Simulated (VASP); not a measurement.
Crystal: Ba2SO.

```xyz
4
Lattice="4.2930 0.0000 0.0000 0.0000 4.2930 0.0000 0.0000 0.0000 6.0775" Properties=species:S:1:pos:R:3 pbc="T T T"
O     0.0000    0.0000    0.0000
Ba    0.0000    0.0000    3.0388
Ba    2.1465    2.1465    0.0000
S     2.1465    2.1465    3.0388
```

Base run:

```yaml
Program: VASP 6.6.1
Functional: PBE0
Potentials_or_basis: VASP PAW PBE potentials, release 64 (O, Ba_sv, S)
Cutoff: 520 eV
k_mesh: 4 × 4 × 4
Occupations: gaussian, width 0.01 eV
Spin: no spin polarisation
```

Its results: band gap on the k mesh 3.42 eV; pressure 0.3 GPa.

**Question.** The run is repeated on the same cell with these changes: functional from PBE0 to HSE06. What comes out?

**Answer.** Band gap on the k mesh 2.68 eV; pressure 0.4 GPa.

Caveats: the PAW data sets were made with another functional, which shifts forces and pressure a little; spin-orbit coupling is left out, which moves the levels of the heavy elements.

A k mesh can miss the band edges.

Wall times with 4 atoms in the input: PBE0 single point, 21 min; HSE06 single point, 21 min. They ran on 2 MPI ranks of Intel Xeon 6975P-C (Granite Rapids). Launch command: `mpirun -np 2 vasp_std > vasp.out`. This isn't a like-for-like benchmark. The hosts were shared with other jobs, which can slow a run.
